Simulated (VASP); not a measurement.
**MnS: single point with LDA**

MnS:

```
Mn S
1.0
     0.00000    2.63877    2.63877
     2.63877    0.00000    2.63877
     2.63877    2.63877    0.00000
Mn S
1 1
Cartesian
  0.0000 0.0000 0.0000
  2.6388 2.6388 2.6388
```

| Property | Result |
| --- | --- |
| Program | VASP 6.6.1 |
| Task | single point |
| Functional | LDA |
| Potentials or basis | VASP PAW LDA potentials, release 64 (Mn_pv, S) |
| Cutoff | 520 eV |
| k mesh | 9 × 9 × 9 |
| Occupations | fermi-dirac, width 0.05 eV |
| Spin | collinear spin, ferromagnetic start |
| Starting moments | [4.0, 0.0] μB |

```
Pressure                                              : -13.2 GPa
Net moment                                            : 4.62 μB per cell
Site moments                                          : Mn +4.16; S +0.10 μB
Valence electrons inside the program's atomic spheres : Mn 11.31; S 3.68
```

Levels at points of the mesh, in eV from the Fermi level:
Spin up:
```tsv
k point	band 8	band 9	band 10	band 11	band 12	band 13	band 14	band 15	band 16	band 17
(0.00, 0.00, 0.00)	-2.98	-2.98	-1.75	-1.75	-1.75	1.48	8.62	8.62	8.62	10.55
```
Spin down:
```tsv
k point	band 3	band 4	band 5	band 6	band 7	band 8	band 9	band 10	band 11	band 12
(0.00, 0.00, 0.00)	-45.91	-13.89	-1.49	-1.49	-1.49	0.15	0.15	0.15	0.26	0.26
```

It took 74 s on 1 thread of Oxide Virtual Turin-like Processor (shared host), peak memory 0.13 GiB.

Caveat: the cell stands under tension; a cell with one magnetic atom can't hold antiferromagnetic order, which such compounds often take; semilocal functionals often make such compounds metallic where correlation or magnetic order opens a gap, which also shifts bond lengths. With open d or f shells a metallic result of LDA can be an artefact of self-interaction; +U or a hybrid may open a gap.
